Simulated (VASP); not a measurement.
# KMg2VF6 (Fm-3m) in VASP: single point with r2SCAN

Aim: the single point of KMg2VF6 with r2SCAN.

Program: VASP 6.6.1. These are calculated values, not measurements. Logs are shortened: lines on timing, memory, paths and dates and some standing lists are left out, and cuts for length are marked.

**1. The cell of the first run**

It takes space group Fm-3m (No. 225, cubic). Conventional cell: a = 8.033 Å, b = 8.033 Å, c = 8.033 Å, α = 90.00°, β = 90.00°, γ = 90.00°. Within 3.8 Å of Mg (site symmetry -43m) lie 12 F at 2.85 Å and 4 K at 3.48 Å and 4 V at 3.48 Å. Within 3.0 Å of K (site symmetry m-3m) lie 6 F at 2.25 Å. Within 2.3 Å of F (site symmetry 4mm) lie 1 V at 1.77 Å and 1 K at 2.25 Å. Within 2.3 Å of V (site symmetry m-3m) lie 6 F at 1.77 Å.

**2. Single point, r2SCAN**

POSCAR reads:

```
KMg2VF6
1.0
    0.0000000000      4.0164700000      4.0164700000
    4.0164700000      0.0000000000      4.0164700000
    4.0164700000      4.0164700000      0.0000000000
Mg K F V
2 1 6 1
Direct
    0.2500000000      0.2500000000      0.2500000000
    0.7500000000      0.7500000000      0.7500000000
    0.5000000000      0.5000000000      0.5000000000
    0.7800000000      0.2200000000      0.2200000000
    0.2200000000      0.7800000000      0.2200000000
    0.2200000000      0.7800000000      0.7800000000
    0.7800000000      0.2200000000      0.7800000000
    0.2200000000      0.2200000000      0.7800000000
    0.7800000000      0.7800000000      0.2200000000
    0.0000000000      0.0000000000      0.0000000000
```

INCAR.step1 reads:

```
ALGO = Normal ; EDIFF = 1E-4
ENCUT = 520 ; GGA = PE
ISMEAR = -1 ; LASPH = True
LCHARG = False ; LREAL = False
LWAVE = True ; NBANDS = 45
NELM = 60 ; PREC = Accurate
SIGMA = 0.1
```

INCAR.step2 reads:

```
ALGO = Normal ; EDIFF = 1E-6
ENCUT = 520 ; ISIF = 2
ISMEAR = -1 ; ISTART = 1
LASPH = True ; LCHARG = False
LMIXTAU = True ; LREAL = False
LWAVE = False ; METAGGA = R2SCAN
NBANDS = 45 ; NELM = 60
PREC = Accurate ; SIGMA = 0.1
```

KPOINTS reads:

```
k-points
0
Gamma
  4 4 4
```

Potentials or basis: VASP PAW PBE potentials, release 64 (Mg, K_sv, F, V_sv).

Started as:

```sh
$ cat potpaw_PBE.64/Mg/POTCAR potpaw_PBE.64/K_sv/POTCAR potpaw_PBE.64/F/POTCAR potpaw_PBE.64/V_sv/POTCAR > POTCAR
$ cp INCAR.step1 INCAR
$ mpirun -np 1 vasp_std > vasp.out
$ cp INCAR.step2 INCAR
$ mpirun -np 1 vasp_std > vasp.out
```

OUTCAR:

```text
EDIFF = 1E-6
   ENCUT = 520
   ISIF = 2
   ISMEAR = -1
   ISTART = 1
   LASPH = True
   LREAL = False
   METAGGA = R2SCAN
   NELM = 60
   PREC = Accurate

 ion  position               nearest neighbor table
   1  0.250  0.250  0.250-   3 3.48   3 3.48   3 3.48   3 3.48
   2  0.750  0.750  0.750-   3 3.48   3 3.48   3 3.48   3 3.48
   3  0.500  0.500  0.500-   4 2.25   5 2.25   6 2.25   7 2.25   8 2.25   9 2.25   1 3.48   1 3.48
                             1 3.48   2 3.48   1 3.48   2 3.48   2 3.48   2 3.48
   4  0.780  0.220  0.220-  10 1.77   3 2.25
   5  0.220  0.780  0.220-  10 1.77   3 2.25
   6  0.220  0.780  0.780-  10 1.77   3 2.25
   7  0.780  0.220  0.780-  10 1.77   3 2.25
   8  0.220  0.220  0.780-  10 1.77   3 2.25
   9  0.780  0.780  0.220-  10 1.77   3 2.25
  10  0.000  0.000  0.000-   4 1.77   5 1.77   6 1.77   7 1.77   8 1.77   9 1.77

  LATTYP: Found a face centered cubic cell.
 ALAT       =     8.0329400000

  Lattice vectors:

 A1 = (   0.0000000000,   4.0164700000,   4.0164700000)
 A2 = (   4.0164700000,   0.0000000000,   4.0164700000)
 A3 = (   4.0164700000,   4.0164700000,   0.0000000000)

Analysis of symmetry for initial positions (statically):
=====================================================================
 Subroutine PRICEL returns:
 Original cell was already a primitive cell.

 Routine SETGRP: Setting up the symmetry group for a
 face centered cubic supercell.

 Subroutine GETGRP returns: Found 48 space group operations
 (whereof 48 operations were pure point group operations)
 out of a pool of 48 trial point group operations.

The static configuration has the point symmetry O_h .

Analysis of symmetry for dynamics (positions and initial velocities):
=====================================================================
 Subroutine PRICEL returns:
 Original cell was already a primitive cell.

 Routine SETGRP: Setting up the symmetry group for a
 face centered cubic supercell.

 Subroutine GETGRP returns: Found 48 space group operations
 (whereof 48 operations were pure point group operations)
 out of a pool of 48 trial point group operations.

The dynamic configuration has the point symmetry O_h .

 Subroutine INISYM returns: Found 48 space group operations
 (whereof 48 operations are pure point group operations),
 and found     1 'primitive' translations

----------------------------------------------------------------------------------------

                                     Primitive cell

  volume of cell :     129.5876

  direct lattice vectors                    reciprocal lattice vectors
     0.000000000  4.016470000  4.016470000    -0.124487423  0.124487423  0.124487423
     4.016470000  0.000000000  4.016470000     0.124487423 -0.124487423  0.124487423
     4.016470000  4.016470000  0.000000000     0.124487423  0.124487423 -0.124487423

  length of vectors
     5.680146347  5.680146347  5.680146347     0.215618542  0.215618542  0.215618542

  position of ions in fractional coordinates (direct lattice)
     0.250000000  0.250000000  0.250000000
     0.750000000  0.750000000  0.750000000
     0.500000000  0.500000000  0.500000000
     0.780000000  0.220000000  0.220000000
     0.220000000  0.780000000  0.220000000
     0.220000000  0.780000000  0.780000000
     0.780000000  0.220000000  0.780000000
     0.220000000  0.220000000  0.780000000
     0.780000000  0.780000000  0.220000000
     0.000000000  0.000000000  0.000000000

  ion indices of the primitive-cell ions
   primitive index   ion index
                 1           1
                 2           2
                 3           3
                 4           4
                 5           5
                 6           6
                 7           7
                 8           8
                 9           9
                10          10

----------------------------------------------------------------------------------------

 KPOINTS: k-points

Automatic generation of k-mesh.
 Grid dimensions read from file:
 generate k-points for:    4    4    4

 Generating k-lattice:

  Cartesian coordinates                     Fractional coordinates (reciprocal lattice)
    -0.031121856  0.031121856  0.031121856     0.250000000  0.000000000  0.000000000
     0.031121856 -0.031121856  0.031121856     0.000000000  0.250000000  0.000000000
     0.031121856  0.031121856 -0.031121856     0.000000000  0.000000000  0.250000000

  Length of vectors
     0.053904635  0.053904635  0.053904635

  Shift w.r.t. Gamma in fractional coordinates (k-lattice)
     0.000000000  0.000000000  0.000000000

 Subroutine IBZKPT returns following result:
 ===========================================

 Found      8 irreducible k-points:

 Following reciprocal coordinates:
            Coordinates               Weight
  0.000000  0.000000  0.000000      1.000000
  0.250000  0.000000  0.000000      8.000000
  0.500000  0.000000  0.000000      4.000000
  0.250000  0.250000  0.000000      6.000000
  0.500000  0.250000  0.000000     24.000000
 -0.250000  0.250000  0.000000     12.000000
  0.500000  0.500000  0.000000      3.000000
 -0.250000  0.500000  0.250000      6.000000
   k-points           NKPTS =      8   k-points in BZ     NKDIM =      8   number of bands    NBANDS=     45
   number of dos      NEDOS =    301   number of ions     NIONS =     10
   total plane-waves  NPLWV =  74088
   dimension x,y,z NGX =    42 NGY =   42 NGZ =   42
   dimension x,y,z NGXF=    84 NGYF=   84 NGZF=   84
   ions per type =               2   1   6   1
   NGX,Y,Z   is equivalent  to a cutoff of  12.29, 12.29, 12.29 a.u.
   NGXF,Y,Z  is equivalent  to a cutoff of  24.59, 24.59, 24.59 a.u.
 SYSTEM =  unknown system
   PREC   = accura    normal or accurate (medium, high low for compatibility)
   ISTART =      1    job   : 0-new  1-cont  2-samecut
   ICHARG =      0    charge: 1-file 2-atom 10-const
   ISPIN  =      1    spin polarized calculation?
   LNONCOLLINEAR =      F non collinear calculations
   LSORBIT =      F    spin-orbit coupling
   LASPH  =      T    aspherical Exc in radial PAW
   ENCUT  =  520.0 eV  38.22 Ry    6.18 a.u.  10.56 10.56 10.56*2*pi/ulx,y,z
   NELM   =     60;   NELMIN=  2; NELMDL=  0     # of ELM steps
   EDIFF  = 0.1E-05   stopping-criterion for ELM
   LREAL  =      F    real-space projection
   EDIFFG = 0.1E-04   stopping-criterion for IOM
   NSW    =      0    number of steps for IOM
   IBRION =     -1    ionic relax: 0-MD 1-quasi-New 2-CG
   NFREE  =      0    steps in history (QN), initial steepest desc. (CG)
   ISIF   =      2    stress and relaxation
   ISYM   =      2    0-nonsym 1-usesym 2-fastsym
   POTIM  = 0.5000    time-step for ionic-motion
   TEBEG  =    0.0;   TEEND  =   0.0 temperature during run
   PSTRESS=    0.0 pullay stress
   NELECT =      68.0000    total number of electrons
   NUPDOWN=      -1.0000    fix difference up-down
   EMIN   =  10.00;   EMAX   =-10.00  energy-range for DOS
   EFERMI =   0.00;   METHOD = LEGACY
   ISMEAR =    -1;   SIGMA  =   0.10  broadening in eV -4-tet -1-fermi 0-gaus
   EFERMI_NEDOS =   21; number of points for ismear=-14 and -15
   IALGO  =     38    algorithm
   IMIX   =      4    mixing-type and parameters
     AMIX     =   0.40;   BMIX     =  1.00
     AMIX_MAG =   1.60;   BMIX_MAG =  1.00
  volume/ion in A,a.u.               =      12.96        87.45
  Fermi-wavevector in a.u.,A,eV,Ry     =   1.320454  2.495296 23.723101  1.743599
  Thomas-Fermi vector in A             =   2.450279
   LORBIT       =      0    0 simple, 1 ext, 2 COOP (PROOUT), +10 PAW based schemes
   METAGGA = R2SCAN    functional components
   LHFCALC =     F    Hartree Fock is set to
   AEXX    =    0.0000 exact exchange contribution
   IVDW    =     0    specifies the selected vdW correction
   LEPSILON=     F    determine dielectric tensor
   LRPA    =     F    only Hartree local field effects (RPA)
 non-spin polarized calculation
  energy-cutoff  :      520.00
  volume of cell :      129.59
 maximum number of plane-waves:      3511
   NGX = 21   NGY = 21   NGZ = 21

 number of electron      68.0000021 magnetization

 Free energy of the ion-electron system (eV)
  ---------------------------------------------------
  ext. energy  EPLUGINS =         0.00000000
  ---------------------------------------------------
  free energy    TOTEN  =       -67.35473100 eV

  energy without entropy =      -67.12754860  energy(sigma->0) =      -67.24113980

 E-fermi :   4.6747     XC(G=0): -10.2585

 val. band max:        4.6512020836   @ k =   0.0000   0.0000   0.0000
 cond. band min:       4.7699606860   @ k =   0.2500   0.0000   0.0000
 fundamental gap:      0.1187586024
 Fermi energy:         4.6747094852

 k-point     1 :       0.0000    0.0000    0.0000
  band No.  band energies     occupation
      1     -64.1055      2.00000
      2     -37.1422      2.00000
      3     -37.1422      2.00000
      4     -37.1422      2.00000
      5     -26.6738      2.00000
      6     -23.3634      2.00000
[... 37 lines left out ...]
     44      11.0072      0.00000
     45      11.3608      0.00000

 k-point     2 :       0.2500    0.0000    0.0000
  band No.  band energies     occupation
      1     -64.1055      2.00000
      2     -37.1424      2.00000
      3     -37.1422      2.00000
      4     -37.1422      2.00000
      5     -26.6588      2.00000
      6     -23.4784      2.00000
[... 37 lines left out ...]
     44       9.8583      0.00000
     45      10.1645      0.00000

 k-point     3 :       0.5000    0.0000    0.0000
  band No.  band energies     occupation
      1     -64.1055      2.00000
      2     -37.1426      2.00000
      3     -37.1422      2.00000
      4     -37.1421      2.00000
      5     -26.6435      2.00000
      6     -23.5718      2.00000
[... 37 lines left out ...]
     44       9.2624      0.00000
     45       9.2624      0.00000

 k-point     4 :       0.2500    0.2500    0.0000
  band No.  band energies     occupation
      1     -64.1055      2.00000
      2     -37.1423      2.00000
      3     -37.1423      2.00000
      4     -37.1422      2.00000
      5     -26.6597      2.00000
      6     -23.4809      2.00000
[... 37 lines left out ...]
     44      10.6591      0.00000
     45      10.6591      0.00000

 k-point     5 :       0.5000    0.2500    0.0000
  band No.  band energies     occupation
      1     -64.1055      2.00000
      2     -37.1425      2.00000
      3     -37.1423      2.00000
      4     -37.1422      2.00000
      5     -26.6504      2.00000
      6     -23.5358      2.00000
[... 37 lines left out ...]
     44       9.7886      0.00000
     45      10.3517      0.00000

 k-point     6 :      -0.2500    0.2500    0.0000
  band No.  band energies     occupation
      1     -64.1055      2.00000
      2     -37.1425      2.00000
      3     -37.1423      2.00000
      4     -37.1422      2.00000
      5     -26.6496      2.00000
      6     -23.5411      2.00000
[... 37 lines left out ...]
     44       9.1878      0.00000
     45      10.6257      0.00000

 k-point     7 :       0.5000    0.5000    0.0000
  band No.  band energies     occupation
      1     -64.1055      2.00000
      2     -37.1424      2.00000
      3     -37.1423      2.00000
      4     -37.1423      2.00000
      5     -26.6572      2.00000
      6     -23.4975      2.00000
[... 37 lines left out ...]
     44      10.2362      0.00000
     45      10.6646      0.00000

 k-point     8 :      -0.2500    0.5000    0.2500
  band No.  band energies     occupation
      1     -64.1055      2.00000
      2     -37.1423      2.00000
      3     -37.1423      2.00000
      4     -37.1423      2.00000
      5     -26.6513      2.00000
      6     -23.5325      2.00000
[... 37 lines left out ...]
     44      10.0135      0.00000
     45      11.1177      0.00000

------------------------ aborting loop because EDIFF is reached ----------------------------------------

  FORCE on cell =-STRESS in cart. coord.  units (eV):
  Direction    XX          YY          ZZ          XY          YZ          ZX
  --------------------------------------------------------------------------------------
  -------------------------------------------------------------------------------------
  Total       21.9784837     21.9784837     21.9784837      0.0000000      0.0000000     -0.0000000
  in kB      271.7344686    271.7344686    271.7344686      0.0000000      0.0000000     -0.0000000
  external PRESSURE =     271.7344686 kB  Pullay stress =       0.0000000 kB

 VOLUME and BASIS-vectors are now :
 -----------------------------------------------------------------------------
  energy-cutoff  :      520.00
  volume of cell :      129.59
      direct lattice vectors                 reciprocal lattice vectors
     0.000000000  4.016470000  4.016470000    -0.124487423  0.124487423  0.124487423
     4.016470000  0.000000000  4.016470000     0.124487423 -0.124487423  0.124487423
     4.016470000  4.016470000  0.000000000     0.124487423  0.124487423 -0.124487423

 POSITION                                       TOTAL-FORCE (eV/Angst)
 -----------------------------------------------------------------------------------
      2.00823      2.00823      2.00823         0.000000     -0.000000      0.000000
      6.02470      6.02470      6.02470         0.000000      0.000000      0.000000
      4.01647      4.01647      4.01647         0.000000     -0.000000      0.000000
      1.76725      4.01647      4.01647         1.749007     -0.000000      0.000000
      4.01647      1.76725      4.01647         0.000000      1.749007      0.000000
      6.26569      4.01647      4.01647        -1.749007     -0.000000      0.000000
      4.01647      6.26569      4.01647         0.000000     -1.749007      0.000000
      4.01647      4.01647      1.76725         0.000000     -0.000000      1.749007
      4.01647      4.01647      6.26569         0.000000     -0.000000     -1.749007
      0.00000      0.00000      0.00000         0.000000     -0.000000      0.000000
 -----------------------------------------------------------------------------------
    total drift:                                0.000000      0.000000      0.000000

  FREE ENERGIE OF THE ION-ELECTRON SYSTEM (eV)
  ---------------------------------------------------
  free  energy   TOTEN  =       -67.3547309971 eV

  energy  without entropy=      -67.1275485958  energy(sigma->0) =      -67.24113980
```

Wall time 6.5 min (1 thread of Intel Xeon 6455B, shared host); peak memory 0.31 GiB.

Results:

* Free energy: -67.3547 eV
* Pressure: 27.2 GPa
* Largest force: 1.749 eV/Å
* Band gap on the k mesh: zero (filled and empty bands touch)

Forces in eV/Å, atoms in the order of the input:
```
Mg   0.000  0.000  0.000
Mg   0.000  0.000  0.000
K    0.000  0.000  0.000
F    1.749  0.000  0.000
F    0.000  1.749  0.000
F   -1.749  0.000  0.000
F    0.000 -1.749  0.000
F    0.000  0.000  1.749
F    0.000  0.000 -1.749
V    0.000  0.000  0.000
```

Levels at points of the mesh, in eV from the Fermi level:
```csv
k point,band 32,band 33,band 34,band 35,band 36,band 37
"(0.00, 0.00, 0.00)",-6.71,-2.32,-0.02,-0.02,-0.02,0.40
"(0.50, 0.00, 0.00)",-6.85,-0.69,-0.16,0.22,0.22,0.52
"(0.50, 0.50, 0.00)",-6.72,-0.27,-0.05,0.33,0.33,1.03
```

Caveat: the cell stands under pressure; the PAW data sets were made with another functional, which shifts forces and pressure a little; the run has no spin polarisation; semilocal functionals often make such compounds metallic where correlation or magnetic order opens a gap, which also shifts bond lengths. With open d or f shells a metallic result of r2SCAN can be an artefact of self-interaction; +U or a hybrid may open a gap.
